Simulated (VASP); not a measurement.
# Cs: single point with PBEsol

The system is Cs.

```
Cs
1.0
    -2.32694    2.32694    2.32694
     2.32694   -2.32694    2.32694
     2.32694    2.32694   -2.32694
Cs
1
Direct
  0.00000 0.00000 0.00000
```

```yaml
Program: VASP 6.6.1
Task: single point
Functional: PBEsol
Potentials_or_basis: VASP PAW PBE potentials, release 64 (Cs_sv)
Cutoff: 500 eV
k_mesh: 12 × 12 × 12
Occupations: gaussian, width 0.1 eV
Spin: no spin polarisation
```

The pressure is 4.0 GPa and the band gap on the k mesh is zero (an odd number of electrons rules out a gap without spin polarisation).

Levels at points of the mesh, in eV from the Fermi level:
| k point | band 2 | band 3 | band 4 | band 5 | band 6 | band 7 | band 8 | band 9 |
| --- | --- | --- | --- | --- | --- | --- | --- | --- |
| (0.00, 0.00, 0.00) | -9.86 | -9.86 | -9.86 | -2.11 | 2.97 | 2.97 | 2.97 | 4.73 |
| (0.50, 0.00, 0.00) | -11.39 | -10.31 | -9.90 | -0.58 | 1.25 | 3.22 | 5.01 | 5.85 |
| (0.50, 0.50, 0.50) | -10.85 | -10.85 | -10.85 | -0.60 | -0.60 | 6.49 | 6.49 | 6.49 |

Wall time 20 s on 1 thread of Intel Xeon 8481C (shared host), peak memory 0.18 GiB.

Caveat: the cell stands under pressure; the PAW data sets were made with another functional, which shifts forces and pressure a little; spin-orbit coupling is left out, which moves the levels of the heavy elements.
